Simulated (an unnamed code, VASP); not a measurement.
**Two plane-wave programs on AgPdSe2**

```
Pd Ag Se
1.0
     0.00000    5.93338    0.00000
     5.93338    0.00000    0.00000
     2.96669    2.96669   -5.65367
Pd Ag Se
2 2 4
Direct
  0.50000 0.50000 0.00000
  0.25000 0.75000 0.50000
  0.00000 0.00000 0.00000
  0.75000 0.25000 0.50000
  0.37500 0.40410 0.75000
  0.59590 0.12500 0.25000
  0.87500 0.84590 0.75000
  0.15410 0.62500 0.25000
```

Alike in both runs: functional r2SCAN; k mesh 5 × 5 × 5; occupations methfessel-paxton of order 1, width 0.0314 eV; no spin polarisation.

The unnamed code relaxed the structure, and its values are those at the end. VASP's run is a single point on that final structure, the one shown.

|  | VASP | unnamed code |
| --- | --- | --- |
| version | VASP 6.6.1 | unnamed code |
| potentials or method | VASP PAW PBE potentials, release 64 (Pd, Ag, Se), cutoff 520 eV | PAW plane waves |
| valence electrons in the cell | 66 | 138 |

|  | VASP | unnamed code | unnamed code less VASP |
| --- | --- | --- | --- |
| pressure (GPa) | -1.3 | -1.2 | +0.04 |

VASP's potentials were made for PBE, not for r2SCAN. The functional is the same, so the differences come from potentials, cutoffs and numerics. VASP's potentials hold 66 valence electrons a cell and the unnamed code's 138, so a difference there can come from the potentials and not from the codes. The unnamed code's warnings: stress scf threshold loose.
